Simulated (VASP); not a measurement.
Wanted: the native input for a VASP 6.6.1 run.

```yaml
Task: relaxation of cell and atoms
Functional: PBE
Potentials_or_basis: VASP PAW PBE potentials, release 64 (Hf_pv, Be, Si)
Cutoff: 600 eV
k_mesh: 6 × 6 × 4
Occupations: gaussian, width 0.1 eV
Spin: no spin polarisation
Dipole_correction: no
Further_INCAR_settings: ALGO = Fast; EDIFF = 1e-06; IBRION = 2; EDIFFG = -0.04; NSW = 90; ISIF = 3
```

The structure of HfBe2Si2 lies in POSCAR:

```
HfBe2Si2
1.0
    3.9910483100      0.0000000000      0.0000000000
   -1.9955241600      3.4563492300      0.0000000000
    0.0000000000      0.0000000000      5.6079508800
Hf Be Si
1 2 2
Direct
    0.0000000000      0.0000000000      0.5000000000
    0.3333333300      0.6666666700      0.5000000000
    0.6666666700      0.3333333300      0.5000000000
    0.3333333300      0.6666666700      0.0000000000
    0.6666666700      0.3333333300      0.0000000000
```

The cell was generated, and may not be a known phase.

These files were run (other wordings do the same):

INCAR

```
ALGO = Fast ; EDIFF = 1E-6
EDIFFG = -0.04 ; ENCUT = 600
GGA = PE ; IBRION = 2
ISIF = 3 ; ISMEAR = 0
LASPH = True ; LCHARG = False
LREAL = False ; LWAVE = False
NELM = 60 ; NSW = 90
PREC = Accurate ; SIGMA = 0.1
```

KPOINTS

```
k-points
0
Gamma
  6 6 4
```

Potentials or basis: VASP PAW PBE potentials, release 64 (Hf_pv, Be, Si).

The run is started by

```console
$ cat potpaw_PBE.64/Hf_pv/POTCAR potpaw_PBE.64/Be/POTCAR potpaw_PBE.64/Si/POTCAR > POTCAR
$ mpirun -np 1 vasp_std > vasp.out
```

Results of the run:

```yaml
Relaxed_volume: 14.96 Å³/atom
Relaxed_cell: a = 4.492 Å, b = 4.492 Å, c = 4.282 Å, α = 90.00°, β = 90.00°, γ = 120.00°
Space_group_after_relaxing_to_0.1_Å: P6/mmm (No. 191)
Energy_gained_by_relaxing: 294.0 meV/atom
Ionic_steps: 12
Pressure_after_relaxing: 0.0 GPa
Band_gap_on_the_k_mesh: zero (bands 11 and 12 overlap by 1.84 eV)
```

Caveat: a cell axis changed by over 15 % at a fixed basis, so the end point is rough; spin-orbit coupling is left out, which moves the levels of the heavy elements.

Wall time 6 min on 1 thread of Intel Xeon 8259CL (shared host), peak memory 0.25 GiB.
